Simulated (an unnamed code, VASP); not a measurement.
## One calculation of MgO, two programs

```
CELL_PARAMETERS angstrom
0.00000 2.08059 2.08059
2.08059 0.00000 2.08059
2.08059 2.08059 0.00000
ATOMIC_POSITIONS crystal
Mg 0.00000 0.00000 0.00000
O 0.50000 0.50000 0.50000
```

Alike in both runs: functional LDA; k mesh 8 × 8 × 8; occupations gaussian, width 0.1 eV; no spin polarisation.

The unnamed code relaxed the structure, and its values are those at the end. VASP's run is a single point on that final structure, the one shown.

|  | VASP | unnamed code |
| --- | --- | --- |
| version | VASP 6.6.1 | unnamed code |
| potentials or method | VASP PAW LDA potentials, release 64 (Mg_sv, O), cutoff 600 eV | scalar-relativistic, plane waves, PAW |
| valence electrons in the cell | 16 | 16 |

|  | VASP | unnamed code | unnamed code less VASP |
| --- | --- | --- | --- |
| gap on the k mesh at the Fermi level (eV) | 5.04 | 5.03 | -0.017 |
| least direct gap on the mesh (eV) | 5.04 | 5.03 | -0.017 |

LDA's correlation is that of Perdew and Zunger in VASP and of Perdew and Wang (1992) in the unnamed code.

Noted on VASP's run: the cutoff is short for stress, so the pressure is rough.

Cost of the runs:

- unnamed code: 1.8 s of wall time on 3 threads of an Intel Xeon at 2.3 GHz, started by `dft run input.yaml --threads 3 --pin off --max-ram 6144MiB --backend cpu --events-out ev --progress --plain --runs-dir out`.

Each time is that of a single run on a host shared with other jobs, which can slow it. The unnamed code's time covers its whole relaxation, of 5 steps. The unnamed code was a development build.
